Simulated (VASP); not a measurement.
Write the native input for VASP 6.6.1 that does the following.

```yaml
Task: single point
Functional: PBE
Potentials_or_basis: VASP PAW PBE potentials, release 64 (Be, Zn, Te)
Cutoff: 600 eV
k_mesh: 4 × 4 × 3
Occupations: gaussian, width 0.2 eV
Spin: no spin polarisation
Dipole_correction: no
Further_INCAR_settings: ALGO = Normal; EDIFF = 1e-06; NBANDS = 31
```

The structure of BeZn2Te3 lies in POSCAR:

```
BeZn2Te3
1.0
    5.9762254358      0.0000000000      0.0000000000
   -2.9881127179      5.1755630461      0.0000000000
    0.0000000000      0.0000000000      6.7081185602
Be Zn Te
1 2 3
Direct
    0.0000000000      0.0000000000      0.5000000000
    0.3333333333      0.6666666667      0.9983299298
    0.6666666667      0.3333333333      0.0016700702
    0.5000000000      0.0000000000      0.5000000000
    0.0000000000      0.5000000000      0.5000000000
    0.5000000000      0.5000000000      0.5000000000
```

The cell was generated, and may not be a known phase.

The input as run:

INCAR

```
SYSTEM = BeZn2Te3
PREC     = Accurate       ! precision mode
ENCUT    = 600            ! plane-wave cutoff, eV
EDIFF    = 1E-6           ! SCF threshold, eV
ISMEAR   = 0              ! smearing method
SIGMA    = 0.2            ! smearing width, eV
LREAL    = .False.        ! projectors in reciprocal space
LASPH    = .True.         ! aspherical terms in the spheres
NELM     = 120            ! most SCF steps
ALGO     = Normal         ! electronic algorithm
ISIF     = 2              ! what is computed and relaxed
LWAVE    = .False.        ! write WAVECAR
LCHARG   = .False.        ! write CHGCAR
GGA      = PE             ! functional
NBANDS   = 31             ! bands
GGA_COMPAT= .False.
```

KPOINTS

```
Automatic mesh
0
Gamma
  4 4 3
  0 0 0
```

Potentials or basis: VASP PAW PBE potentials, release 64 (Be, Zn, Te).

Launch:

```bash
$ cat potpaw_PBE.64/Be/POTCAR potpaw_PBE.64/Zn/POTCAR potpaw_PBE.64/Te/POTCAR > POTCAR
$ mpirun -np 1 vasp_std > vasp.out
```

It gave:

```json
{
  "Pressure": "0.0 GPa",
  "Largest force": "0.007 eV/Å",
  "Band gap on the k mesh": "zero (bands 22 and 23 overlap by 1.20 eV)"
}
```

Caveat: spin-orbit coupling is left out, which moves the levels of the heavy elements.

Wall time 85 s on 1 thread of Intel Xeon 8481C, with other jobs on the host, peak memory 0.38 GiB.
